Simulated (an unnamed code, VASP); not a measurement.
W2AuN3: VASP beside the unnamed code

```
CELL_PARAMETERS angstrom
2.89359 0.00000 0.00000
-1.44679 2.50592 0.00000
0.00000 0.00000 9.90603
ATOMIC_POSITIONS crystal
W 0.33333 0.66667 0.93381
W 0.33333 0.66667 0.22736
Au 0.00000 0.00000 0.59205
N 0.66667 0.33333 0.34718
N 0.66667 0.33333 0.08699
N 0.00000 0.00000 0.81261
```

Change from the starting cell: species swapped into the Dy2Ga3Cu type (P3m1, No. 156).

Alike in both runs: functional PBE; k mesh 6 × 6 × 2; occupations gaussian, width 0.1 eV; no spin polarisation.

The unnamed code relaxed the structure, and its values are those at the end. VASP's run is a single point on that final structure, the one shown.

|  | VASP | unnamed code |
| --- | --- | --- |
| version | VASP 6.6.1 | unnamed code |
| potentials or method | VASP PAW PBE potentials, release 64 (W_sv, Au_sv_GW, N) | scalar-relativistic, plane waves, PAW |
| plane-wave cutoff (eV) | 700 | 420 |
| valence electrons in the cell | 62 | 62 |

```tsv
	VASP	unnamed code	unnamed code less VASP
gap on the k mesh at the Fermi level (eV)	none	none	-
pressure (GPa)	0.9	0.0	-0.88
rms of the force components (eV/Å)	0.039	0.002	-0.0367
```

A gap of «none» marks a metal or a gap that the smearing closes.

The k mesh is coarse, so the values compare programs but aren't converged. Neither program's run includes spin-orbit coupling.

Run times:

|  | VASP | unnamed code |
| --- | --- | --- |
| wall time | not given | 43 s |
| run on | 1 core | 1 thread |
| processor | AMD EPYC 7R43 (Zen 3) | Arm Neoverse V1 |
| launch command | `mpirun -np 1 vasp_std > vasp.out` | `dft run input.yaml --threads 1 --pin off --max-ram 2560MiB --backend cpu --events-out ev --progress --plain --runs-dir out` |

Each time is that of a single run on a host shared with other jobs, which can slow it. The unnamed code's time covers its whole relaxation, of 11 steps. The unnamed code was a development build. These times show the scale of the cost.
